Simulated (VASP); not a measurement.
# Si11N16 (a cell with a defect) in VASP: further runs

Si11N16 (a cell with a defect) is run at these levels: PBE; tasks: single point.

All numbers are computed with VASP 6.6.1; they aren't measurements. Logs are shortened: lines on timing, memory, paths and dates and some standing lists are left out, and cuts for length are marked.

## (1) The cell of the first run

The cell holds a defect, 27 atoms: a = 7.663 Å, b = 7.663 Å, c = 5.852 Å, α = 90.00°, β = 90.00°, γ = 120.00°.

## (2) Single point, PBE

INCAR reads:

```
ALGO = Normal
EDIFF = 1E-6
ENCUT = 520
GGA = PE
GGA_COMPAT = False
ISIF = 2
ISMEAR = -1
LASPH = True
LCHARG = True
LELF = True
LREAL = False
LVHAR = True
LWAVE = False
NBANDS = 81
NELECT = 128.0
NELM = 120
PREC = Accurate
SIGMA = 0.01
```

KPOINTS reads:

```
k-points
0
Gamma
  1 1 1
```

POSCAR reads:

```
Si11N16
1.0
    7.6633883300      0.0000000000      0.0000000000
   -3.8316941700      6.6366889800      0.0000000000
    0.0000000000      0.0000000000      5.8522780000
Si N
11 16
Direct
    0.2286758600      0.8248785740      0.3787550266
    0.3943738977      0.2281563214      0.1253057489
    0.8171985080      0.5916813948      0.1262207160
    0.1815286988      0.3921000184      0.3730437250
    0.5900687743      0.7709043039      0.3768126703
    0.7676798795      0.1814440874      0.1263260402
    0.2283668996      0.8255500969      0.8699271582
    0.8251556822      0.5938597769      0.6259622113
    0.1854045957      0.4003229262      0.8801282158
    0.5884881809      0.7677200530      0.8763798754
    0.7805157058      0.1861630714      0.6276997528
    0.3311225539      0.6606134182      0.3716193859
    0.6598242347      0.3322228317      0.1294196319
    0.9621319165      0.6794079224      0.3691233175
    0.3054480239      0.9611648837      0.1231735088
    0.6708240453      0.7102741806      0.1276819325
    0.3095070083      0.2755032406      0.3617432862
    0.0250993864      0.3447851456      0.1248619246
    0.7081710378      0.0353444289      0.3754260749
    0.3309810678      0.6654427260      0.8792464505
    0.7049373692      0.3490964506      0.6270060866
    0.9613467032      0.6810819988      0.8825651030
    0.2817211091      0.9353276171      0.6244366305
    0.6746461017      0.7133380159      0.6256209736
    0.3438656080      0.3178745393      0.8942670374
    0.0453454649      0.3184550397      0.6285758338
    0.7083421160      0.0337456203      0.8782253086
```

Potentials or basis: VASP PAW PBE potentials, release 64 (Si, N).

Launch:

```sh
cat potpaw_PBE.64/Si/POTCAR potpaw_PBE.64/N/POTCAR > POTCAR
mpirun -np 1 vasp_gam > vasp.out
```

OUTCAR:

```text
EDIFF = 1E-6
   ENCUT = 520
   GGA = PE
   ISIF = 2
   ISMEAR = -1
   LASPH = True
   LREAL = False
   NELECT = 128.0
   NELM = 120
   PREC = Accurate

 ion  position               nearest neighbor table
   1  0.229  0.825  0.379-  23 1.61  15 1.75  14 1.77  12 1.79   7 2.87   7 2.98   5 3.00   8 3.05
                             2 3.07   3 3.11
   2  0.394  0.228  0.125-  17 1.64  25 1.65  13 1.78  15 1.80   4 2.90   9 2.91   3 3.04   6 3.06
                             1 3.07   7 3.07
   3  0.817  0.592  0.126-  14 1.72  22 1.72  13 1.74  16 1.76   8 2.93   8 2.93   6 2.97   2 3.04
                            10 3.06   5 3.08   1 3.11   7 3.12
   4  0.182  0.392  0.373-  17 1.63  26 1.75  12 1.79  18 1.80   9 2.89   2 2.90   9 2.97   5 3.02
                            11 3.05   6 3.10
   5  0.590  0.771  0.377-  12 1.73  16 1.74  24 1.74  19 1.76  10 2.92  10 2.93   1 3.00   4 3.02
                             3 3.08   6 3.10   8 3.11  11 3.13
   6  0.768  0.181  0.126-  13 1.72  18 1.73  19 1.75  27 1.76  11 2.92  11 2.94   3 2.97   2 3.06
                             5 3.10   4 3.10  10 3.12   9 3.13
   7  0.228  0.826  0.870-  23 1.61  15 1.74  20 1.76  22 1.78   1 2.87   1 2.98  10 3.01   8 3.04
                             2 3.07   9 3.11   3 3.12
   8  0.825  0.594  0.626-  21 1.62  22 1.76  14 1.76  24 1.80   3 2.93   3 2.93  11 2.97   7 3.04
                             1 3.05  10 3.10   5 3.11
   9  0.185  0.400  0.880-  25 1.63  26 1.74  20 1.76  18 1.79   4 2.89   2 2.91  10 2.96   4 2.97
                            11 3.07   7 3.11   6 3.13
  10  0.588  0.768  0.876-  20 1.72  16 1.74  24 1.74  27 1.77   5 2.92   5 2.93   9 2.96   7 3.01
                             3 3.06   8 3.10   6 3.12  11 3.14
  11  0.781  0.186  0.628-  21 1.62  26 1.76  27 1.78  19 1.78   6 2.92   6 2.94   8 2.97   4 3.05
                             9 3.07   5 3.13  10 3.14
  12  0.331  0.661  0.372-   5 1.73   4 1.79   1 1.79
  13  0.660  0.332  0.129-   6 1.72   3 1.74   2 1.78
  14  0.962  0.679  0.369-   3 1.72   8 1.76   1 1.77
  15  0.305  0.961  0.123-   7 1.74   1 1.75   2 1.80
  16  0.671  0.710  0.128-   5 1.74  10 1.74   3 1.76
  17  0.310  0.276  0.362-   4 1.63   2 1.64
  18  0.025  0.345  0.125-   6 1.73   9 1.79   4 1.80
  19  0.708  0.035  0.375-   6 1.75   5 1.76  11 1.78
  20  0.331  0.665  0.879-  10 1.72   7 1.76   9 1.76
  21  0.705  0.349  0.627-  11 1.62   8 1.62
  22  0.961  0.681  0.883-   3 1.72   8 1.76   7 1.78
  23  0.282  0.935  0.624-   7 1.61   1 1.61
  24  0.675  0.713  0.626-   5 1.74  10 1.74   8 1.80
  25  0.344  0.318  0.894-   9 1.63   2 1.65
  26  0.045  0.318  0.629-   9 1.74   4 1.75  11 1.76
  27  0.708  0.034  0.878-   6 1.76  10 1.77  11 1.78

  LATTYP: Found a hexagonal cell.
 ALAT       =     7.6633883300
 C/A-ratio  =     0.7636671597

  Lattice vectors:

 A1 = (   7.6633883300,   0.0000000000,   0.0000000000)
 A2 = (  -3.8316941700,   6.6366889800,   0.0000000000)
 A3 = (   0.0000000000,   0.0000000000,   5.8522780000)

Analysis of symmetry for initial positions (statically):
=====================================================================
 Subroutine PRICEL returns:
 Original cell was already a primitive cell.

 Routine SETGRP: Setting up the symmetry group for a
 hexagonal supercell.

 Subroutine GETGRP returns: Found  1 space group operations
 (whereof  1 operations were pure point group operations)
 out of a pool of 24 trial point group operations.

The static configuration has the point symmetry C_1 .

Analysis of symmetry for dynamics (positions and initial velocities):
=====================================================================
 Subroutine PRICEL returns:
 Original cell was already a primitive cell.

 Routine SETGRP: Setting up the symmetry group for a
 hexagonal supercell.

 Subroutine GETGRP returns: Found  1 space group operations
 (whereof  1 operations were pure point group operations)
 out of a pool of 24 trial point group operations.

The dynamic configuration has the point symmetry C_1 .

 Subroutine INISYM returns: Found  1 space group operations
 (whereof  1 operations are pure point group operations),
 and found     1 'primitive' translations

----------------------------------------------------------------------------------------

                                     Primitive cell

  volume of cell :     297.6441

  direct lattice vectors                    reciprocal lattice vectors
     7.663388330  0.000000000  0.000000000     0.130490582  0.075338772  0.000000000
    -3.831694170  6.636688980  0.000000000     0.000000000  0.150677545  0.000000000
     0.000000000  0.000000000  5.852278000     0.000000000  0.000000000  0.170873632

  length of vectors
     7.663388330  7.663388339  5.852278000     0.150677545  0.150677545  0.170873632

  position of ions in fractional coordinates (direct lattice)
     0.228675860  0.824878574  0.378755027
     0.394373898  0.228156321  0.125305749
     0.817198508  0.591681395  0.126220716
     0.181528699  0.392100018  0.373043725
     0.590068774  0.770904304  0.376812670
     0.767679880  0.181444087  0.126326040
[... 19 lines left out ...]
     0.045345465  0.318455040  0.628575834
     0.708342116  0.033745620  0.878225309

  ion indices of the primitive-cell ions
   primitive index   ion index
                 1           1
                 2           2
                 3           3
                 4           4
                 5           5
                 6           6
[... 19 lines left out ...]
                26          26
                27          27

----------------------------------------------------------------------------------------

 KPOINTS: k-points

Automatic generation of k-mesh.
 Grid dimensions read from file:
 generate k-points for:    1    1    1

 Generating k-lattice:

  Cartesian coordinates                     Fractional coordinates (reciprocal lattice)
     0.130490582  0.075338772  0.000000000     1.000000000  0.000000000  0.000000000
     0.000000000  0.150677545  0.000000000     0.000000000  1.000000000  0.000000000
     0.000000000  0.000000000  0.170873632     0.000000000  0.000000000  1.000000000

  Length of vectors
     0.150677545  0.150677545  0.170873632

  Shift w.r.t. Gamma in fractional coordinates (k-lattice)
     0.000000000  0.000000000  0.000000000

 Subroutine IBZKPT returns following result:
 ===========================================

 Found      1 irreducible k-points:

 Following reciprocal coordinates:
            Coordinates               Weight
  0.000000  0.000000  0.000000      1.000000
   k-points           NKPTS =      1   k-points in BZ     NKDIM =      1   number of bands    NBANDS=     81
   number of dos      NEDOS =    301   number of ions     NIONS =     27
   total plane-waves  NPLWV = 172800
   dimension x,y,z NGX =    60 NGY =   60 NGZ =   48
   dimension x,y,z NGXF=   120 NGYF=  120 NGZF=   96
   ions per type =              11  16
   NGX,Y,Z   is equivalent  to a cutoff of  13.02, 13.02, 13.64 a.u.
   NGXF,Y,Z  is equivalent  to a cutoff of  26.03, 26.03, 27.27 a.u.
 SYSTEM =  unknown system
   PREC   = accura    normal or accurate (medium, high low for compatibility)
   ISTART =      0    job   : 0-new  1-cont  2-samecut
   ICHARG =      2    charge: 1-file 2-atom 10-const
   ISPIN  =      1    spin polarized calculation?
   LNONCOLLINEAR =      F non collinear calculations
   LSORBIT =      F    spin-orbit coupling
   LASPH  =      T    aspherical Exc in radial PAW
   ENCUT  =  520.0 eV  38.22 Ry    6.18 a.u.  14.25 14.25 10.88*2*pi/ulx,y,z
   NELM   =    120;   NELMIN=  2; NELMDL= -5     # of ELM steps
   EDIFF  = 0.1E-05   stopping-criterion for ELM
   LREAL  =      F    real-space projection
   EDIFFG = 0.1E-04   stopping-criterion for IOM
   NSW    =      0    number of steps for IOM
   IBRION =     -1    ionic relax: 0-MD 1-quasi-New 2-CG
   NFREE  =      0    steps in history (QN), initial steepest desc. (CG)
   ISIF   =      2    stress and relaxation
   ISYM   =      2    0-nonsym 1-usesym 2-fastsym
   POTIM  = 0.5000    time-step for ionic-motion
   TEBEG  =    0.0;   TEEND  =   0.0 temperature during run
   PSTRESS=    0.0 pullay stress
   NELECT =     128.0000    total number of electrons
   NUPDOWN=      -1.0000    fix difference up-down
   EMIN   =  10.00;   EMAX   =-10.00  energy-range for DOS
   EFERMI =   0.00;   METHOD = LEGACY
   ISMEAR =    -1;   SIGMA  =   0.01  broadening in eV -4-tet -1-fermi 0-gaus
   EFERMI_NEDOS =   21; number of points for ismear=-14 and -15
   IALGO  =     38    algorithm
   IMIX   =      4    mixing-type and parameters
     AMIX     =   0.40;   BMIX     =  1.00
     AMIX_MAG =   1.60;   BMIX_MAG =  1.00
  volume/ion in A,a.u.               =      11.02        74.39
  Fermi-wavevector in a.u.,A,eV,Ry     =   1.235698  2.335131 20.775416  1.526950
  Thomas-Fermi vector in A             =   2.370337
   LORBIT       =      0    0 simple, 1 ext, 2 COOP (PROOUT), +10 PAW based schemes
   GGA     = PE    functional components
   LHFCALC =     F    Hartree Fock is set to
   AEXX    =    0.0000 exact exchange contribution
   IVDW    =     0    specifies the selected vdW correction
   LEPSILON=     F    determine dielectric tensor
   LRPA    =     F    only Hartree local field effects (RPA)
 non-spin polarized calculation
  energy-cutoff  :      520.00
  volume of cell :      297.64
 maximum number of plane-waves:      3980
 NGX is ok and might be reduce to    60
   NGX = 29   NGY = 29   NGZ = 21

 number of electron     127.9999999 magnetization

 Free energy of the ion-electron system (eV)
  ---------------------------------------------------
  ext. energy  EPLUGINS =         0.00000000
  ---------------------------------------------------
  free energy    TOTEN  =      -184.18309665 eV

  energy without entropy =     -184.18309665  energy(sigma->0) =     -184.18309665

 E-fermi :   7.2593     XC(G=0): -10.6304

 val. band max:        6.9338112250   @ k =   0.0000   0.0000   0.0000
 cond. band min:       9.6297029508   @ k =   0.0000   0.0000   0.0000
 fundamental gap:      2.6958917259
 Fermi energy:         7.2592532935

 k-point     1 :       0.0000    0.0000    0.0000
  band No.  band energies     occupation
      1     -12.4317      2.00000
      2     -11.1044      2.00000
      3     -10.8346      2.00000
      4     -10.3866      2.00000
      5     -10.0408      2.00000
      6     -10.0238      2.00000
[... 68 lines left out ...]
     75      12.5395      0.00000
     76      12.7290      0.00000
 [bands above 76 left out]

------------------------ aborting loop because EDIFF is reached ----------------------------------------

  FORCE on cell =-STRESS in cart. coord.  units (eV):
  Direction    XX          YY          ZZ          XY          YZ          ZX
  --------------------------------------------------------------------------------------
  -------------------------------------------------------------------------------------
  Total       44.5675222     36.9895223     67.5850026     -2.4938393      0.6336320      0.3589753
  in kB      239.9008712    199.1095349    363.8008174    -13.4239954      3.4107541      1.9323151
  external PRESSURE =     267.6037412 kB  Pullay stress =       0.0000000 kB

 VOLUME and BASIS-vectors are now :
 -----------------------------------------------------------------------------
  energy-cutoff  :      520.00
  volume of cell :      297.64
      direct lattice vectors                 reciprocal lattice vectors
     7.663388330  0.000000000  0.000000000     0.130490582  0.075338772  0.000000000
    -3.831694170  6.636688980  0.000000000     0.000000000  0.150677545  0.000000000
     0.000000000  0.000000000  5.852278000     0.000000000  0.000000000  0.170873632

 POSITION                                       TOTAL-FORCE (eV/Angst)
 -----------------------------------------------------------------------------------
     -1.40825      5.47446      2.21658        -0.017552     -0.005486     -0.018258
      2.14802      1.51420      0.73332         0.028024      0.000606      0.009229
      3.99537      3.92681      0.73868        -0.003612      0.008301      0.002583
     -0.11128      2.60225      2.18316        -0.031913      0.017046      0.005847
      1.56806      5.11625      2.20521         0.030817      0.009101      0.002886
      5.18779      1.20419      0.73930         0.005601     -0.008555      0.001003
[... 19 lines left out ...]
     -0.87272      2.11349      3.67860        -0.014128      0.007008      0.004402
      5.29900      0.22396      5.13962        -0.003637      0.007425     -0.003942
 -----------------------------------------------------------------------------------
    total drift:                                0.000193      0.000009      0.000070

  FREE ENERGIE OF THE ION-ELECTRON SYSTEM (eV)
  ---------------------------------------------------
  free  energy   TOTEN  =      -184.1830966544 eV

  energy  without entropy=     -184.1830966544  energy(sigma->0) =     -184.18309665
```

Wall time 1.7 min (1 thread of AMD EPYC 7R13, shared host); peak memory 0.35 GiB.

Results:

```yaml
Free_energy: -184.1831 eV
Largest_force: 0.045 eV/Å
```

Forces on the atoms (eV/Å):
```
Si  -0.018 -0.005 -0.018
Si   0.028  0.001  0.009
Si  -0.004  0.008  0.003
Si  -0.032  0.017  0.006
Si   0.031  0.009  0.003
Si   0.006 -0.009  0.001
Si  -0.007 -0.002  0.015
Si   0.000  0.026  0.000
Si  -0.034  0.018  0.004
Si   0.012 -0.005 -0.001
Si   0.023 -0.017 -0.001
N   -0.027 -0.008 -0.013
N   -0.022 -0.015 -0.001
N    0.011  0.004 -0.005
N   -0.003 -0.002 -0.009
N   -0.001 -0.004  0.009
N    0.023 -0.021 -0.032
N    0.020  0.008  0.002
N    0.003  0.010  0.003
N   -0.025  0.000  0.009
N   -0.009 -0.009 -0.002
N    0.013 -0.005  0.001
N   -0.001 -0.012  0.007
N    0.009  0.001 -0.009
N    0.022 -0.003  0.019
N   -0.014  0.007  0.004
N   -0.004  0.007 -0.004
```

Levels at points of the mesh, in eV from the Fermi level:
```
           k point  band 61  band 62  band 63  band 64  band 65  band 66  band 67  band 68
(0.00, 0.00, 0.00)    -1.26    -1.09    -1.08    -0.33     2.37     2.83     2.85     2.91
```

Caveat: the k points lie up to 1.07 Å⁻¹ apart, too coarse for converged energies, forces and pressures; the cell carries a net charge on a neutralising background, which shifts energy and pressure; the cell is charged against a uniform background, so pressure and absolute levels hang on convention.

## (3) Single point, PBE

INCAR reads:

```
PREC = Accurate
ENCUT = 520
EDIFF = 1E-6
ISMEAR = -1
SIGMA = 0.01
LREAL = False
LASPH = True
NELM = 120
ALGO = Normal
ISIF = 2
LWAVE = False
LCHARG = False
GGA = PE
NBANDS = 81
NELECT = 128.0
GGA_COMPAT = False
```

KPOINTS reads:

```
regular mesh
0
Gamma
  1 1 1
```

POSCAR reads:

```
Si11N16
1.0
    7.6633883300      0.0000000000      0.0000000000
   -3.8316941700      6.6366889800      0.0000000000
    0.0000000000      0.0000000000      5.8522780000
Si N
11 16
Direct
    0.2286194155      0.8248190681      0.3734407892
    0.3941673010      0.2282071887     -0.3733747013
    0.8251708873      0.5935700325      0.1259860677
    0.1813367795      0.3919889857      0.3787044440
    0.5905381995      0.7712836043      0.3749673107
    0.7805965876      0.1863527552      0.1239588319
    0.2283151553      0.8256068656      0.8821503318
    0.8172218476      0.5914990694      0.6256518520
    0.1856471943      0.4012053697      0.8714008585
    0.5885945348      0.7675626111      0.8754174129
    0.7677456583      0.1815385627      0.6254957875
    0.3314301629      0.6606437139      0.3804727501
    0.7043031228      0.3487569387      0.1249509160
    0.9621735259      0.6789610848      0.3828479076
    0.2813951884      0.9352149791      0.1276911084
    0.6749042466      0.7134072030      0.1263288378
    0.3070661079      0.2729838404      0.3902568645
    0.0453969513      0.3191555799      0.1228582729
    0.7085008769      0.0356285061      0.3763392760
    0.3312410545      0.6660566291      0.8726194540
    0.6595627395      0.3320740512      0.6220701817
    0.9612892520      0.6805939264      0.8693738610
    0.3053461227      0.9611997458      0.6291157780
    0.6712137186      0.7104991749      0.6239582724
    0.3456110593      0.3204758802      0.8570521366
    0.0251124284      0.3452173490      0.6270164508
    0.7084643581      0.0337649157      0.8735422929
```

Potentials or basis: VASP PAW PBE potentials, release 64 (Si, N).

Launch:

```sh
cat potpaw_PBE.64/Si/POTCAR potpaw_PBE.64/N/POTCAR > POTCAR
mpirun -np 1 vasp_gam > vasp.out
```

Run time: 84 s. Hardware: 1 thread of AMD EPYC 7R13, shared host; peak memory 0.35 GiB.

The run converged. Its results:

```
Free energy   : -184.1835 eV
Largest force : 0.034 eV/Å
```

Forces on the atoms (eV/Å):
```
Si  -0.012  0.001  0.010
Si   0.033 -0.010 -0.003
Si  -0.011  0.030 -0.001
Si  -0.023  0.014 -0.013
Si   0.018  0.003  0.002
Si   0.015 -0.027  0.000
Si  -0.008  0.000 -0.006
Si  -0.012  0.005  0.002
Si  -0.027  0.015  0.015
Si   0.014  0.001 -0.001
Si  -0.004 -0.012  0.000
N   -0.018 -0.012  0.005
N   -0.002 -0.004 -0.001
N    0.012  0.006 -0.005
N    0.001 -0.011 -0.006
N    0.008  0.004 -0.001
N    0.010 -0.009  0.014
N    0.000  0.007 -0.003
N    0.003  0.006 -0.007
N   -0.021 -0.009 -0.006
N   -0.016 -0.013  0.002
N    0.011  0.006  0.004
N   -0.005  0.002  0.003
N   -0.001 -0.001  0.001
N    0.015 -0.006 -0.013
N    0.018  0.006  0.001
N    0.002  0.009  0.007
```

Levels at points of the mesh, in eV from the Fermi level:
```csv
k point,band 62,band 63,band 64,band 65,band 66,band 67
"(0.00, 0.00, 0.00)",-1.01,-1.00,-0.25,2.46,2.91,2.93
```

Caveat: the k points lie up to 1.07 Å⁻¹ apart, too coarse for converged energies, forces and pressures; the cell carries a net charge on a neutralising background, which shifts energy and pressure; the cell is charged against a uniform background, so pressure and absolute levels hang on convention.

(Part 1 of 2 ends here.)
